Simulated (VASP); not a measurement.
I, 2 atoms in the cell. It takes space group P6_3/mmc (No. 194, hexagonal). The conventional cell has a = 2.727 Å, b = 2.727 Å, c = 4.663 Å, α = 90.00°, β = 90.00°, γ = 120.00°. I (site symmetry -6m2) has 12 I at 2.73 to 2.81 Å within 3.6 Å. 

```yaml
Program: VASP 6.6.1
Task: single point
Functional: LDA
Potentials_or_basis: VASP PAW LDA potentials, release 64 (I)
Cutoff: 520 eV
k_mesh: 12 × 12 × 7
Occupations: fermi-dirac, width 0.08 eV
Spin: no spin polarisation
Dipole_correction: no
k_mesh_for_the_DOS: 18 × 18 × 11
Occupations_for_the_DOS: tetrahedron
Further_INCAR_settings: ALGO = Normal; EDIFF = 1e-06
```

Potentials or basis: VASP PAW LDA potentials, release 64 (I).

Launch:

```console
$ cat potpaw_LDA.64/I/POTCAR > POTCAR
$ cp INCAR.step1 INCAR
$ cp KPOINTS.step1 KPOINTS
$ mpirun -np 1 vasp_std > vasp.out
$ cp INCAR.step2 INCAR
$ cp KPOINTS.step2 KPOINTS
$ mpirun -np 1 vasp_std > vasp.out
```

Hardware: 1 thread of AMD EPYC 9R45 96-Core Processor (Zen 5), on a shared host.

Q: How long does it take, and how much memory?

A: Wall time 22 s on 1 thread of AMD EPYC 9R45 96-Core Processor (Zen 5) (shared host), peak memory 0.15 GiB. Counts: k points 222.
